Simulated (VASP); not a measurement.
# AlCr2C (P6_3/mmc) in VASP: relaxation of shape and atoms at fixed volume with PBEsol

Aim: the relaxation of shape and atoms at fixed volume of AlCr2C with PBEsol.

Everything below comes from runs of VASP 6.6.1. Logs are shortened: lines on timing, memory, paths and dates and some standing lists are left out, and cuts for length are marked.

**1. The cell of the first run**

Symmetry: P6_3/mmc, No. 194, hexagonal system. The conventional cell has a = 2.904 Å, b = 2.904 Å, c = 12.989 Å, α = 90.00°, β = 90.00°, γ = 120.00°. Al (site symmetry -6m2) has 6 Cr at 2.75 Å and 6 Al at 2.90 Å and 6 C at 3.65 Å within 3.7 Å. Cr (site symmetry 3m) has 3 C at 1.99 Å within 2.6 Å. Within 2.6 Å of C (site symmetry -3m) lie 6 Cr at 1.99 Å.

**2. Relaxation of shape and atoms at fixed volume, PBEsol (11.86 Å³/atom)**

INCAR reads:

```
PREC = Accurate
ENCUT = 600
EDIFF = 1E-7
ISMEAR = 0
SIGMA = 0.1
LREAL = False
LASPH = True
NELM = 100
ALGO = Normal
ISIF = 4
LWAVE = False
LCHARG = False
GGA = PS
IBRION = 2
NSW = 50
EDIFFG = -0.01
```

KPOINTS reads:

```
Automatic mesh
0
Gamma
  12 12 4
```

POSCAR reads:

```
AlCr2C
1.0
    2.9044061516      0.0000000000      0.0000000000
   -1.4522030758      2.5152895102      0.0000000000
    0.0000000000      0.0000000000     12.9891564059
Al Cr C
2 4 2
Direct
    0.6666666667      0.3333333333      0.2500000000
    0.3333333333      0.6666666667      0.7500000000
    0.3333333333      0.6666666667      0.4179121310
    0.6666666667      0.3333333333      0.9179121310
    0.6666666667      0.3333333333      0.5820878690
    0.3333333333      0.6666666667      0.0820878690
    0.0000000000      0.0000000000      0.5000000000
    0.0000000000      0.0000000000      0.0000000000
```

Potentials or basis: VASP PAW PBE potentials, release 64 (Al, Cr_pv, C).

The run is started by

```bash
$ cat potpaw_PBE.64/Al/POTCAR potpaw_PBE.64/Cr_pv/POTCAR potpaw_PBE.64/C/POTCAR > POTCAR
$ mpirun -np 1 vasp_std > vasp.out
```

OUTCAR:

```text
PREC = Accurate
   ENCUT = 600
   EDIFF = 1E-7
   ISMEAR = 0
   LREAL = False
   LASPH = True
   NELM = 100
   ISIF = 4
   GGA = PS
   IBRION = 2
   NSW = 50
   EDIFFG = -0.01

 ion  position               nearest neighbor table
   1  0.667  0.333  0.250-   3 2.75   6 2.75   3 2.75   6 2.75   3 2.75   6 2.75
   2  0.333  0.667  0.750-   4 2.75   5 2.75   4 2.75   5 2.75   4 2.75   5 2.75
   3  0.333  0.667  0.418-   7 1.99   7 1.99   7 1.99   5 2.71   5 2.71   5 2.71   1 2.75   1 2.75
                             1 2.75
   4  0.667  0.333  0.918-   8 1.99   8 1.99   8 1.99   6 2.71   6 2.71   6 2.71   2 2.75   2 2.75
                             2 2.75
   5  0.667  0.333  0.582-   7 1.99   7 1.99   7 1.99   3 2.71   3 2.71   3 2.71   2 2.75   2 2.75
                             2 2.75
   6  0.333  0.667  0.082-   8 1.99   8 1.99   8 1.99   4 2.71   4 2.71   4 2.71   1 2.75   1 2.75
                             1 2.75
   7  0.000  0.000  0.500-   3 1.99   5 1.99   5 1.99   3 1.99   5 1.99   3 1.99
   8  0.000  0.000  0.000-   4 1.99   6 1.99   4 1.99   6 1.99   4 1.99   6 1.99

  LATTYP: Found a hexagonal cell.
 ALAT       =     2.9044061516
 C/A-ratio  =     4.4722245195

  Lattice vectors:

 A1 = (   2.9044061516,   0.0000000000,   0.0000000000)
 A2 = (  -1.4522030758,   2.5152895102,   0.0000000000)
 A3 = (   0.0000000000,   0.0000000000,  12.9891564059)

Analysis of symmetry for initial positions (statically):
=====================================================================
 Subroutine PRICEL returns:
 Original cell was already a primitive cell.

 Routine SETGRP: Setting up the symmetry group for a
 hexagonal supercell.

 Subroutine GETGRP returns: Found 24 space group operations
 (whereof 12 operations were pure point group operations)
 out of a pool of 24 trial point group operations.

The static configuration has the point symmetry D_3d.
 The point group associated with its full space group is D_6h.

Analysis of symmetry for dynamics (positions and initial velocities):
=====================================================================
 Subroutine PRICEL returns:
 Original cell was already a primitive cell.

 Routine SETGRP: Setting up the symmetry group for a
 hexagonal supercell.

 Subroutine GETGRP returns: Found 24 space group operations
 (whereof 12 operations were pure point group operations)
 out of a pool of 24 trial point group operations.

The dynamic configuration has the point symmetry D_3d.
 The point group associated with its full space group is D_6h.

 Subroutine INISYM returns: Found 24 space group operations
 (whereof 12 operations are pure point group operations),
 and found     1 'primitive' translations

----------------------------------------------------------------------------------------

                                     Primitive cell

  volume of cell :      94.8913

  direct lattice vectors                    reciprocal lattice vectors
     2.904406152  0.000000000  0.000000000     0.344304463  0.198784274  0.000000000
    -1.452203076  2.515289510  0.000000000     0.000000000  0.397568549  0.000000000
     0.000000000  0.000000000 12.989156406     0.000000000  0.000000000  0.076987294

  length of vectors
     2.904406152  2.904406152 12.989156406     0.397568549  0.397568549  0.076987294

  position of ions in fractional coordinates (direct lattice)
     0.666666667  0.333333333  0.250000000
     0.333333333  0.666666667  0.750000000
     0.333333333  0.666666667  0.417912131
     0.666666667  0.333333333  0.917912131
     0.666666667  0.333333333  0.582087869
     0.333333333  0.666666667  0.082087869
     0.000000000  0.000000000  0.500000000
     0.000000000  0.000000000  0.000000000

  ion indices of the primitive-cell ions
   primitive index   ion index
                 1           1
                 2           2
                 3           3
                 4           4
                 5           5
                 6           6
                 7           7
                 8           8

----------------------------------------------------------------------------------------

 KPOINTS: Automatic mesh

Automatic generation of k-mesh.
 Grid dimensions read from file:
 generate k-points for:   12   12    4

 Generating k-lattice:

  Cartesian coordinates                     Fractional coordinates (reciprocal lattice)
     0.028692039  0.016565356  0.000000000     0.083333333  0.000000000  0.000000000
     0.000000000  0.033130712  0.000000000     0.000000000  0.083333333  0.000000000
     0.000000000  0.000000000  0.019246823     0.000000000  0.000000000  0.250000000

  Length of vectors
     0.033130712  0.033130712  0.019246823

  Shift w.r.t. Gamma in fractional coordinates (k-lattice)
     0.000000000  0.000000000  0.000000000

 Subroutine IBZKPT returns following result:
 ===========================================

 Found     57 irreducible k-points:

 Following reciprocal coordinates:
            Coordinates               Weight
  0.000000  0.000000  0.000000      1.000000
  0.083333  0.000000  0.000000      6.000000
  0.166667  0.000000  0.000000      6.000000
  0.250000  0.000000  0.000000      6.000000
  0.333333  0.000000  0.000000      6.000000
  0.416667  0.000000  0.000000      6.000000
[... 16 lines left out ...]
  0.250000  0.000000  0.250000     12.000000
  0.333333  0.000000  0.250000     12.000000
 [... further k-points ...]
   k-points           NKPTS =     57   k-points in BZ     NKDIM =     57   number of bands    NBANDS=     37
   number of dos      NEDOS =    301   number of ions     NIONS =      8
   total plane-waves  NPLWV =  62208
   dimension x,y,z NGX =    24 NGY =   24 NGZ =  108
   dimension x,y,z NGXF=    48 NGYF=   48 NGZF=  216
   ions per type =               2   4   2
   NGX,Y,Z   is equivalent  to a cutoff of  13.74, 13.74, 13.82 a.u.
   NGXF,Y,Z  is equivalent  to a cutoff of  27.47, 27.47, 27.65 a.u.
 SYSTEM =  unknown system
   PREC   = accura    normal or accurate (medium, high low for compatibility)
   ISTART =      0    job   : 0-new  1-cont  2-samecut
   ICHARG =      2    charge: 1-file 2-atom 10-const
   ISPIN  =      1    spin polarized calculation?
   LNONCOLLINEAR =      F non collinear calculations
   LSORBIT =      F    spin-orbit coupling
   LASPH  =      T    aspherical Exc in radial PAW
   ENCUT  =  600.0 eV  44.10 Ry    6.64 a.u.   5.80  5.80 25.94*2*pi/ulx,y,z
   NELM   =    100;   NELMIN=  2; NELMDL= -5     # of ELM steps
   EDIFF  = 0.1E-06   stopping-criterion for ELM
   LREAL  =      F    real-space projection
   EDIFFG = -.1E-01   stopping-criterion for IOM
   NSW    =     50    number of steps for IOM
   IBRION =      2    ionic relax: 0-MD 1-quasi-New 2-CG
   NFREE  =      1    steps in history (QN), initial steepest desc. (CG)
   ISIF   =      4    stress and relaxation
   ISYM   =      2    0-nonsym 1-usesym 2-fastsym
   POTIM  = 0.5000    time-step for ionic-motion
   TEBEG  =    0.0;   TEEND  =   0.0 temperature during run
   PSTRESS=    0.0 pullay stress
   NELECT =      62.0000    total number of electrons
   NUPDOWN=      -1.0000    fix difference up-down
   EMIN   =  10.00;   EMAX   =-10.00  energy-range for DOS
   EFERMI =   0.00;   METHOD = LEGACY
   ISMEAR =     0;   SIGMA  =   0.10  broadening in eV -4-tet -1-fermi 0-gaus
   EFERMI_NEDOS =   21; number of points for ismear=-14 and -15
   IALGO  =     38    algorithm
   IMIX   =      4    mixing-type and parameters
     AMIX     =   0.40;   BMIX     =  1.00
     AMIX_MAG =   1.60;   BMIX_MAG =  1.00
  volume/ion in A,a.u.               =      11.86        80.04
  Fermi-wavevector in a.u.,A,eV,Ry     =   1.420572  2.684492 27.456901  2.018025
  Thomas-Fermi vector in A             =   2.541473
   LORBIT       =      0    0 simple, 1 ext, 2 COOP (PROOUT), +10 PAW based schemes
   GGA     = PS    functional components
   LHFCALC =     F    Hartree Fock is set to
   AEXX    =    0.0000 exact exchange contribution
   IVDW    =     0    specifies the selected vdW correction
   LEPSILON=     F    determine dielectric tensor
   LRPA    =     F    only Hartree local field effects (RPA)
 conjugate gradient relaxation of ions
 non-spin polarized calculation
 Gauss-broadening in eV      SIGMA  =   0.10
  energy-cutoff  :      600.00
  volume of cell :       94.89
 maximum number of plane-waves:      3204
 NGX is ok and might be reduce to    24

--------------------------------------- Ionic step        1  -------------------------------------------

 number of electron      62.0000019 magnetization

 Free energy of the ion-electron system (eV)
  ---------------------------------------------------
  ext. energy  EPLUGINS =         0.00000000
  ---------------------------------------------------
  free energy    TOTEN  =       -69.80988980 eV

  energy without entropy =      -69.77502902  energy(sigma->0) =      -69.79245941

------------------------ aborting loop because EDIFF is reached ----------------------------------------

  FORCE on cell =-STRESS in cart. coord.  units (eV):
  Direction    XX          YY          ZZ          XY          YZ          ZX
  --------------------------------------------------------------------------------------
  -------------------------------------------------------------------------------------
  Total       -9.9590606     -9.9590606    -10.0997813      0.0000000     -0.0000000      0.0000000
  in kB     -168.1522497   -168.1522498   -170.5282282      0.0000000     -0.0000000      0.0000000
  external PRESSURE =    -168.9442426 kB  Pullay stress =       0.0000000 kB
[... 111 lines left out ...]
  energy  without entropy=      -69.7897399791  energy(sigma->0) =      -69.80706432

--------------------------------------- Ionic step        4  -------------------------------------------

 number of electron      62.0000022 magnetization

 Free energy of the ion-electron system (eV)
  ---------------------------------------------------
  ext. energy  EPLUGINS =         0.00000000
  ---------------------------------------------------
  free energy    TOTEN  =       -69.82454948 eV

  energy without entropy =      -69.78992294  energy(sigma->0) =      -69.80723621

 E-fermi :   9.0228     XC(G=0): -12.2258

 val. band max:        9.0207127138   @ k =   0.3333   0.0833   0.0000
 cond. band min:       9.0292370346   @ k =   0.4167   0.0833   0.5000
 fundamental gap:      0.0085243208
 Fermi energy:         9.0228052489

 k-point     1 :       0.0000    0.0000    0.0000
  band No.  band energies     occupation
      1     -34.2218      2.00000
      2     -34.2211      2.00000
      3     -34.0531      2.00000
      4     -34.0531      2.00000
      5     -34.0530      2.00000
      6     -34.0530      2.00000
[... 949 lines left out ...]
     36       9.8773      0.00000
     37      10.1753      0.00000

 [... further k-points ...]

------------------------ aborting loop because EDIFF is reached ----------------------------------------

  FORCE on cell =-STRESS in cart. coord.  units (eV):
  Direction    XX          YY          ZZ          XY          YZ          ZX
  --------------------------------------------------------------------------------------
  -------------------------------------------------------------------------------------
  Total       -9.1886104     -9.1886104     -9.1340928      0.0000000      0.0000000      0.0000000
  in kB     -155.1437002   -155.1437002   -154.2232059      0.0000000      0.0000000      0.0000000
  external PRESSURE =    -154.8368688 kB  Pullay stress =       0.0000000 kB
[... 23 lines left out ...]
  FREE ENERGIE OF THE ION-ELECTRON SYSTEM (eV)
  ---------------------------------------------------
  free  energy   TOTEN  =       -69.8245494828 eV

  energy  without entropy=      -69.7899229442  energy(sigma->0) =      -69.80723621

 reached required accuracy - stopping structural energy minimisation
```

Run time: 7.4 min. Hardware: 1 thread of AMD EPYC 9R45 (Zen 5), shared host; peak memory 0.35 GiB.

What came out:

| Item | Value |
| --- | --- |
| Free energy | -69.8245 eV |
| Energy gained by relaxing | 1.8 meV/atom |
| Ionic steps | 4 |
| Pressure after relaxing | -15.5 GPa |
| Band gap on the k mesh | zero (bands 31 and 32 overlap by 0.83 eV) |

The path:
| step | energy change (eV) | largest force (eV/Å) | pressure (GPa) | volume (Å³) |
| --- | --- | --- | --- | --- |
| 1 | 0.0000 | 0.3894 | -16.89 | 94.89 |
| 2 | -0.0145 | 0.0084 | -15.45 | 94.89 |
| 3 | -0.0145 | 0.0022 | -15.50 | 94.89 |
| 4 | -0.0147 | 0.0007 | -15.48 | 94.89 |

Final structure:
```yaml
crystal:
  lattice:
    - [2.90373, 0.00000, 0.00000]
    - [-1.45186, 2.51470, 0.00000]
    - [0.00000, 0.00000, 12.99522]
  atoms:
    - { symbol: Al, position: [0.66667, 0.33333, 0.25000] }
    - { symbol: Al, position: [0.33333, 0.66667, 0.75000] }
    - { symbol: Cr, position: [0.33333, 0.66667, 0.41934] }
    - { symbol: Cr, position: [0.66667, 0.33333, 0.91934] }
    - { symbol: Cr, position: [0.66667, 0.33333, 0.58066] }
    - { symbol: Cr, position: [0.33333, 0.66667, 0.08066] }
    - { symbol: C, position: [0.00000, 0.00000, 0.50000] }
    - { symbol: C, position: [0.00000, 0.00000, 0.00000] }
```

Levels at points of the mesh, in eV from the Fermi level:
| k point | band 28 | band 29 | band 30 | band 31 | band 32 | band 33 | band 34 | band 35 |
| --- | --- | --- | --- | --- | --- | --- | --- | --- |
| (0.00, 0.00, 0.00) | -1.08 | -1.02 | -0.91 | -0.18 | -0.18 | -0.16 | -0.16 | 0.65 |
| (0.50, 0.00, 0.00) | -1.84 | 0.12 | 0.34 | 0.35 | 0.44 | 0.63 | 0.64 | 1.10 |
| (0.00, 0.00, 0.50) | -1.08 | -0.96 | -0.96 | -0.18 | -0.18 | -0.18 | -0.18 | 0.67 |
| (0.50, 0.00, 0.50) | -1.85 | 0.23 | 0.23 | 0.39 | 0.39 | 0.63 | 0.63 | 1.11 |

Caveat: the PAW data sets were made with another functional, which shifts forces and pressure a little; the run has no spin polarisation. Spin polarisation is off, so any magnetic state and its effect on volume and gap are missing.
